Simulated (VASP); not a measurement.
# F (P6/mmm) in VASP: further runs

The runs below take F through single point, with PBE.

Program: VASP 6.6.1. These are calculated values, not measurements. Logs are shortened: lines on timing, memory, paths and dates and some standing lists are left out, and cuts for length are marked.

## (1) The cell of the first run

Symmetry: P6/mmm, No. 191, hexagonal system. Conventional cell: a = 3.619 Å, b = 3.619 Å, c = 1.619 Å, α = 90.00°, β = 90.00°, γ = 120.00°. Within 2.3 Å of F (site symmetry 6/mmm) lie 14 F at 1.62 to 2.24 Å. Within 2.3 Å of F (site symmetry -6m2) lie 11 F at 1.62 to 2.24 Å.

## (2) Single point, PBE

Contents of INCAR:

```
  PREC = Accurate
  ENCUT = 600
  EDIFF = 1E-6
  ISMEAR = -1
  SIGMA = 0.08
  LREAL = False
  LASPH = True
  NELM = 120
  ALGO = Normal
  ISIF = 2
  LWAVE = False
  LCHARG = False
  GGA = PE
  NBANDS = 18
  GGA_COMPAT = False
```

Contents of KPOINTS:

```
Automatic mesh
0
Gamma
  10 10 14
```

Contents of POSCAR:

```
F
1.0
    3.6194003439      0.0000000000      0.0000000000
   -1.8097001720      3.1344926443      0.0000000000
    0.0000000000      0.0000000000      1.6186147666
F
3
Direct
    0.0000000000      0.0000000000      0.0000000000
    0.3333333333      0.6666666667      0.5000000000
    0.6666666667      0.3333333333      0.5000000000
```

Potentials or basis: VASP PAW PBE potentials, release 64 (F).

Started as:

```bash
> cat potpaw_PBE.64/F/POTCAR > POTCAR
> mpirun -np 1 vasp_std > vasp.out
```

OUTCAR:

```text
PREC = Accurate
   ENCUT = 600
   EDIFF = 1E-6
   ISMEAR = -1
   LREAL = False
   LASPH = True
   NELM = 120
   ISIF = 2
   GGA = PE

 ion  position               nearest neighbor table
   1  0.000  0.000  0.000-
   2  0.333  0.667  0.500-
   3  0.667  0.333  0.500-

  LATTYP: Found a hexagonal cell.
 ALAT       =     3.6194003439
 C/A-ratio  =     0.4472052309

  Lattice vectors:

 A1 = (   3.6194003439,   0.0000000000,   0.0000000000)
 A2 = (  -1.8097001720,   3.1344926443,   0.0000000000)
 A3 = (   0.0000000000,   0.0000000000,   1.6186147666)

Analysis of symmetry for initial positions (statically):
=====================================================================
 Subroutine PRICEL returns:
 Original cell was already a primitive cell.

 Routine SETGRP: Setting up the symmetry group for a
 hexagonal supercell.

 Subroutine GETGRP returns: Found 24 space group operations
 (whereof 24 operations were pure point group operations)
 out of a pool of 24 trial point group operations.

The static configuration has the point symmetry D_6h.

Analysis of symmetry for dynamics (positions and initial velocities):
=====================================================================
 Subroutine PRICEL returns:
 Original cell was already a primitive cell.

 Routine SETGRP: Setting up the symmetry group for a
 hexagonal supercell.

 Subroutine GETGRP returns: Found 24 space group operations
 (whereof 24 operations were pure point group operations)
 out of a pool of 24 trial point group operations.

The dynamic configuration has the point symmetry D_6h.

 Subroutine INISYM returns: Found 24 space group operations
 (whereof 24 operations are pure point group operations),
 and found     1 'primitive' translations

----------------------------------------------------------------------------------------

                                     Primitive cell

  volume of cell :      18.3632

  direct lattice vectors                    reciprocal lattice vectors
     3.619400344  0.000000000  0.000000000     0.276288861  0.159515449  0.000000000
    -1.809700172  3.134492644  0.000000000     0.000000000  0.319030897  0.000000000
     0.000000000  0.000000000  1.618614767     0.000000000  0.000000000  0.617812231

  length of vectors
     3.619400344  3.619400344  1.618614767     0.319030897  0.319030897  0.617812231

  position of ions in fractional coordinates (direct lattice)
     0.000000000  0.000000000  0.000000000
     0.333333333  0.666666667  0.500000000
     0.666666667  0.333333333  0.500000000

  ion indices of the primitive-cell ions
   primitive index   ion index
                 1           1
                 2           2
                 3           3

----------------------------------------------------------------------------------------

 KPOINTS: Automatic mesh

Automatic generation of k-mesh.
 Grid dimensions read from file:
 generate k-points for:   10   10   14

 Generating k-lattice:

  Cartesian coordinates                     Fractional coordinates (reciprocal lattice)
     0.027628886  0.015951545  0.000000000     0.100000000 -0.000000000  0.000000000
     0.000000000  0.031903090  0.000000000     0.000000000  0.100000000  0.000000000
     0.000000000  0.000000000  0.044129445     0.000000000  0.000000000  0.071428571

  Length of vectors
     0.031903090  0.031903090  0.044129445

  Shift w.r.t. Gamma in fractional coordinates (k-lattice)
     0.000000000  0.000000000  0.000000000

 Subroutine IBZKPT returns following result:
 ===========================================

 Found    112 irreducible k-points:

 Following reciprocal coordinates:
            Coordinates               Weight
  0.000000  0.000000  0.000000      1.000000
  0.100000  0.000000  0.000000      6.000000
  0.200000  0.000000  0.000000      6.000000
  0.300000  0.000000  0.000000      6.000000
  0.400000  0.000000  0.000000      6.000000
  0.500000  0.000000  0.000000      3.000000
[... 16 lines left out ...]
  0.300000  0.100000  0.071429     24.000000
  0.400000  0.100000  0.071429     24.000000
 [... further k-points ...]
   k-points           NKPTS =    112   k-points in BZ     NKDIM =    112   number of bands    NBANDS=     18
   number of dos      NEDOS =    301   number of ions     NIONS =      3
   total plane-waves  NPLWV =  12600
   dimension x,y,z NGX =    30 NGY =   30 NGZ =   14
   dimension x,y,z NGXF=    60 NGYF=   60 NGZF=   28
   ions per type =               3
   NGX,Y,Z   is equivalent  to a cutoff of  13.78, 13.78, 14.38 a.u.
   NGXF,Y,Z  is equivalent  to a cutoff of  27.56, 27.56, 28.76 a.u.
 SYSTEM =  unknown system
   PREC   = accura    normal or accurate (medium, high low for compatibility)
   ISTART =      0    job   : 0-new  1-cont  2-samecut
   ICHARG =      2    charge: 1-file 2-atom 10-const
   ISPIN  =      1    spin polarized calculation?
   LNONCOLLINEAR =      F non collinear calculations
   LSORBIT =      F    spin-orbit coupling
   LASPH  =      T    aspherical Exc in radial PAW
   ENCUT  =  600.0 eV  44.10 Ry    6.64 a.u.   7.23  7.23  3.23*2*pi/ulx,y,z
   NELM   =    120;   NELMIN=  2; NELMDL= -5     # of ELM steps
   EDIFF  = 0.1E-05   stopping-criterion for ELM
   LREAL  =      F    real-space projection
   EDIFFG = 0.1E-04   stopping-criterion for IOM
   NSW    =      0    number of steps for IOM
   IBRION =     -1    ionic relax: 0-MD 1-quasi-New 2-CG
   NFREE  =      0    steps in history (QN), initial steepest desc. (CG)
   ISIF   =      2    stress and relaxation
   ISYM   =      2    0-nonsym 1-usesym 2-fastsym
   POTIM  = 0.5000    time-step for ionic-motion
   TEBEG  =    0.0;   TEEND  =   0.0 temperature during run
   PSTRESS=    0.0 pullay stress
   NELECT =      21.0000    total number of electrons
   NUPDOWN=      -1.0000    fix difference up-down
   EMIN   =  10.00;   EMAX   =-10.00  energy-range for DOS
   EFERMI =   0.00;   METHOD = LEGACY
   ISMEAR =    -1;   SIGMA  =   0.08  broadening in eV -4-tet -1-fermi 0-gaus
   EFERMI_NEDOS =   21; number of points for ismear=-14 and -15
   IALGO  =     38    algorithm
   IMIX   =      4    mixing-type and parameters
     AMIX     =   0.40;   BMIX     =  1.00
     AMIX_MAG =   1.60;   BMIX_MAG =  1.00
  volume/ion in A,a.u.               =       6.12        41.31
  Fermi-wavevector in a.u.,A,eV,Ry     =   1.711980  3.235174 39.877004  2.930877
  Thomas-Fermi vector in A             =   2.789994
   LORBIT       =      0    0 simple, 1 ext, 2 COOP (PROOUT), +10 PAW based schemes
   GGA     = PE    functional components
   LHFCALC =     F    Hartree Fock is set to
   AEXX    =    0.0000 exact exchange contribution
   IVDW    =     0    specifies the selected vdW correction
   LEPSILON=     F    determine dielectric tensor
   LRPA    =     F    only Hartree local field effects (RPA)
 non-spin polarized calculation
  energy-cutoff  :      600.00
  volume of cell :       18.36
 maximum number of plane-waves:       632
 NGX is ok and might be reduce to    30

 number of electron      20.9999982 magnetization

 Free energy of the ion-electron system (eV)
  ---------------------------------------------------
  ext. energy  EPLUGINS =         0.00000000
  ---------------------------------------------------
  free energy    TOTEN  =        -1.24885579 eV

  energy without entropy =       -1.19788681  energy(sigma->0) =       -1.22337130

 E-fermi :   2.6090     XC(G=0): -13.1710

 val. band max:        2.6067220092   @ k =   0.1000   0.1000   0.3571
 cond. band min:       2.6117494208   @ k =   0.3000   0.3000   0.3571
 fundamental gap:      0.0050274116
 Fermi energy:         2.6089888439

 k-point     1 :       0.0000    0.0000    0.0000
  band No.  band energies     occupation
      1     -24.6128      2.00000
      2     -21.3922      2.00000
      3     -20.9722      2.00000
      4      -4.0010      2.00000
      5      -4.0010      2.00000
      6      -3.5264      2.00000
[... 10 lines left out ...]
     17      28.0435      0.00000
     18      39.3871      0.00000

 k-point     2 :       0.1000    0.0000    0.0000
  band No.  band energies     occupation
      1     -24.5372      2.00000
      2     -21.4542      2.00000
      3     -21.0311      2.00000
      4      -4.5217      2.00000
      5      -4.3951      2.00000
      6      -2.9153      2.00000
[... 10 lines left out ...]
     17      28.3699      0.00000
     18      37.6330      0.00000

 k-point     3 :       0.2000    0.0000    0.0000
  band No.  band energies     occupation
      1     -24.3156      2.00000
      2     -21.6384      2.00000
      3     -21.1892      2.00000
      4      -5.1003      2.00000
      5      -4.5647      2.00000
      6      -2.0740      2.00000
[... 10 lines left out ...]
     17      28.8255      0.00000
     18      34.9376      0.00000

 k-point     4 :       0.3000    0.0000    0.0000
  band No.  band energies     occupation
      1     -23.9641      2.00000
      2     -21.9591      2.00000
      3     -21.3724      2.00000
      4      -5.5380      2.00000
      5      -4.3126      2.00000
      6      -1.2269      2.00000
[... 375 lines left out ...]
      4      -5.0176      2.00000
      5      -4.5067      2.00000
      6      -1.2572      2.00000
[... 10 lines left out ...]
     17      28.8758      0.00000
     18      33.5834      0.00000

 k-point    23 :       0.3000    0.1000    0.0714
  band No.  band energies     occupation
      1     -23.5000      2.00000
      2     -21.9741      2.00000
      3     -21.3339      2.00000
      4      -5.3352      2.00000
      5      -4.0497      2.00000
      6      -1.0439      2.00000
[... 10 lines left out ...]
     17      29.2213      0.00000
     18      31.5092      0.00000

 k-point    24 :       0.4000    0.1000    0.0714
  band No.  band energies     occupation
      1     -23.0440      2.00000
      2     -22.4223      2.00000
      3     -21.4295      2.00000
      4      -5.5015      2.00000
      5      -3.2682      2.00000
      6      -2.1588      2.00000
[... 10 lines left out ...]
     17      29.4077      0.00000
     18      29.8907      0.00000

 [... further k-points ...]

------------------------ aborting loop because EDIFF is reached ----------------------------------------

  FORCE on cell =-STRESS in cart. coord.  units (eV):
  Direction    XX          YY          ZZ          XY          YZ          ZX
  --------------------------------------------------------------------------------------
  -------------------------------------------------------------------------------------
  Total       12.4781008     12.4781008     12.5937659     -0.0000000     -0.0000000      0.0000000
  in kB     1088.7087082   1088.7087082   1098.8004293     -0.0000000     -0.0000000      0.0000000
  external PRESSURE =    1092.0726153 kB  Pullay stress =       0.0000000 kB

 VOLUME and BASIS-vectors are now :
 -----------------------------------------------------------------------------
  energy-cutoff  :      600.00
  volume of cell :       18.36
      direct lattice vectors                 reciprocal lattice vectors
     3.619400344  0.000000000  0.000000000     0.276288861  0.159515449  0.000000000
    -1.809700172  3.134492644  0.000000000     0.000000000  0.319030897  0.000000000
     0.000000000  0.000000000  1.618614767     0.000000000  0.000000000  0.617812231

 POSITION                                       TOTAL-FORCE (eV/Angst)
 -----------------------------------------------------------------------------------
      0.00000      0.00000      0.00000         0.000000      0.000000      0.000000
     -0.00000      2.08966      0.80931         0.000000      0.000000     -0.000000
      1.80970      1.04483      0.80931        -0.000000      0.000000      0.000000
 -----------------------------------------------------------------------------------
    total drift:                               -0.000000      0.000000      0.000000

  FREE ENERGIE OF THE ION-ELECTRON SYSTEM (eV)
  ---------------------------------------------------
  free  energy   TOTEN  =        -1.2488557926 eV

  energy  without entropy=       -1.1978868131  energy(sigma->0) =       -1.22337130
```

It took 34 s on 1 thread of Intel Xeon 8481C, shared host; peak memory 0.15 GiB.

What came out:

```yaml
Free_energy: -1.2489 eV
Pressure: 109.2 GPa
Band_gap_on_the_k_mesh: zero (an odd number of electrons rules out a gap without spin polarisation)
```

Levels at points of the mesh, in eV from the Fermi level:
| k point | band 9 | band 10 | band 11 | band 12 | band 13 | band 14 |
| --- | --- | --- | --- | --- | --- | --- |
| (0.00, 0.00, 0.00) | -0.84 | 3.85 | 4.29 | 4.85 | 17.53 | 25.12 |
| (0.50, 0.00, 0.00) | -2.16 | 4.04 | 4.15 | 4.79 | 21.10 | 21.97 |
| (0.00, 0.00, 0.50) | -0.53 | -0.53 | -0.08 | -0.08 | 22.51 | 22.51 |
| (0.50, 0.00, 0.50) | -0.60 | -0.38 | -0.23 | 0.38 | 22.64 | 23.08 |

Caveat: the cell stands under pressure; an odd number of electrons without spin polarisation forces a metal; a magnetic or distorted state may lie lower.

## (3) Single point, PBE

Contents of INCAR:

```
SYSTEM = F
PREC = Accurate ; ENCUT = 600
EDIFF = 1E-6 ; ISMEAR = -1
SIGMA = 0.08 ; LREAL = .FALSE.
LASPH = .TRUE. ; NELM = 120
ALGO = Normal ; ISIF = 2
LWAVE = .FALSE. ; LCHARG = .TRUE.
GGA = PE ; LELF = .TRUE.
LVHAR = .TRUE. ; NBANDS = 10
GGA_COMPAT = .FALSE.
```

Contents of KPOINTS:

```
Automatic mesh
0
G
  21 21 19
  0 0 0
```

Contents of POSCAR:

```
F
1.0
    2.1193319828      0.0000000000      0.0000000000
   -1.0596659914      1.8353953362      0.0000000000
    0.0000000000      0.0000000000      1.6067889517
F
1
Direct
    0.0000000000      0.0000000000      0.0000000000
```

Potentials or basis: VASP PAW PBE potentials, release 64 (F).

Started as:

```bash
> cat potpaw_PBE.64/F/POTCAR > POTCAR
> mpirun -np 1 vasp_std > vasp.out
```

Run time: 28 s. Hardware: 1 thread of Intel Xeon 8481C, shared host; peak memory 0.14 GiB.

It converged, with:

```yaml
Free_energy: -0.4917 eV
Pressure: 108.8 GPa
Band_gap_on_the_k_mesh: zero (an odd number of electrons rules out a gap without spin polarisation)
```

Stress tensor (GPa, compression positive):
```
108.85   0.00   0.00
  0.00 108.85   0.00
  0.00   0.00 108.65
```

Levels at points of the mesh, in eV from the Fermi level:
```
           k point  band 1  band 2  band 3  band 4  band 5  band 6  band 7
(0.00, 0.00, 0.00)  -27.65   -1.50   -1.50    3.76   16.38   35.43   35.43
```

Caveat: the cell stands under pressure; an odd number of electrons without spin polarisation forces a metal; a magnetic or distorted state may lie lower.

## (4) Single point, PBE

Contents of INCAR:

```
ALGO     = Normal         # electronic algorithm
EDIFF    = 1E-6           # SCF threshold, eV
ENCUT    = 600            # plane-wave cutoff, eV
GGA      = PE             # functional
GGA_COMPAT= F            
ISIF     = 2              # what is computed and relaxed
ISMEAR   = -1             # smearing method
LASPH    = T              # aspherical terms in the spheres
LCHARG   = F              # write CHGCAR
LREAL    = F              # projectors in reciprocal space
LWAVE    = F              # write WAVECAR
NBANDS   = 18             # bands
NELM     = 120            # most SCF steps
PREC     = Accurate       # precision mode
SIGMA    = 0.08           # smearing width, eV
```

Contents of KPOINTS:

```
k-points
0
Gamma
  10 10 14
```

Contents of POSCAR:

```
F
1.0
    3.6188875890      0.0000000000      0.0000000000
   -1.8094437945      3.1340485855      0.0000000000
    0.0000000000      0.0000000000      1.6194823803
F
3
Direct
    0.0000000000      0.0000000000      0.0000000000
    0.3333333333      0.6666666667      0.5000000000
    0.6666666667      0.3333333333      0.5000000000
```

Started as:

```bash
> cat potpaw_PBE.64/F/POTCAR > POTCAR
> mpirun -np 1 vasp_std > vasp.out
```

Run time: 47 s. Hardware: 1 thread of Intel Xeon (Emerald Rapids), shared host; peak memory 0.15 GiB.

Results (log left out):

| Property | Result |
| --- | --- |
| Free energy | -1.2521 eV |
| Pressure | 109.0 GPa |
| Band gap on the k mesh | zero (an odd number of electrons rules out a gap without spin polarisation) |

Stress tensor (GPa, compression positive):
```
108.89   0.00   0.00
  0.00 108.89   0.00
  0.00   0.00 109.12
```

Levels at points of the mesh, in eV from the Fermi level:
```
           k point  band 8  band 9  band 10  band 11  band 12  band 13  band 14  band 15
(0.00, 0.00, 0.00)   -0.83   -0.83     3.84     4.27     4.84    17.53    25.12    25.12
(0.50, 0.00, 0.00)   -2.26   -2.15     4.03     4.14     4.78    21.11    21.97    22.06
(0.00, 0.00, 0.50)   -2.33   -0.53    -0.53    -0.08    -0.08    22.51    22.51    26.07
(0.50, 0.00, 0.50)   -1.49   -0.60    -0.39    -0.23     0.38    22.64    23.08    25.52
```

Caveat: the cell stands under pressure; an odd number of electrons without spin polarisation forces a metal; a magnetic or distorted state may lie lower.

## (5) Single point, PBE

Contents of INCAR:

```
  PREC = Accurate
  ENCUT = 600
  EDIFF = 1E-6
  ISMEAR = -1
  SIGMA = 0.08
  LREAL = F
  LASPH = T
  NELM = 120
  ALGO = Normal
  ISIF = 2
  LWAVE = F
  LCHARG = F
  GGA = PE
  NBANDS = 10
  GGA_COMPAT = F
```

Contents of KPOINTS:

```
Automatic mesh
0
Gamma
  21 21 19
```

Contents of POSCAR:

```
F
1.0
    2.1192181738      0.0000000000      0.0000000000
   -1.0596090869      1.8352967746      0.0000000000
    0.0000000000      0.0000000000      1.6059945535
F
1
Direct
    0.0000000000      0.0000000000      0.0000000000
```

Started as:

```bash
> cat potpaw_PBE.64/F/POTCAR > POTCAR
> mpirun -np 1 vasp_std > vasp.out
```

Wall time 25 s (1 thread of Intel Xeon 8481C, shared host); peak memory 0.14 GiB.

The run converged. Its results:

```
Free energy            : -0.4891 eV
Pressure               : 109.2 GPa
Band gap on the k mesh : zero (an odd number of electrons rules out a gap without spin polarisation)
```

Stress tensor (GPa, compression positive):
```
108.97   0.00   0.00
  0.00 108.97   0.00
  0.00   0.00 109.58
```

Levels at points of the mesh, in eV from the Fermi level:
| k point | band 1 | band 2 | band 3 | band 4 | band 5 | band 6 |
| --- | --- | --- | --- | --- | --- | --- |
| (0.00, 0.00, 0.00) | -27.66 | -1.50 | -1.50 | 3.77 | 16.38 | 35.42 |

Caveat: the cell stands under pressure; an odd number of electrons without spin polarisation forces a metal; a magnetic or distorted state may lie lower.

## (6) Summary

| cell | k mesh | gap on the mesh (eV) | pressure (GPa) |
| --- | --- | --- | --- |
| a = 3.619, b = 3.619, c = 1.619 Å, angles 90.0, 90.0, 120.0°, 3 atoms, atomic positions A | 10 × 10 × 14 | none | 109.0 |
| a = 2.119, b = 2.119, c = 1.607 Å, angles 90.0, 90.0, 120.0°, 1 atom, atomic positions B | 21 × 21 × 19 | none | 108.8 |
| a = 2.119, b = 2.119, c = 1.606 Å, angles 90.0, 90.0, 120.0°, 1 atom, atomic positions B | 21 × 21 × 19 | none | 109.2 |

Alike in all rows: task single point; level PBE; potentials or basis VASP PAW PBE potentials, release 64 (F); no spin polarisation; cutoff (eV) 600; smearing fermi-dirac 0.08 eV.

Caveats: the cell stands under pressure; an odd number of electrons without spin polarisation forces a metal; a magnetic or distorted state may lie lower.

Absolute energies hang on the potentials; compare differences alone.

The gap in the log of VASP goes by the Fermi energy; the results here count the filled bands.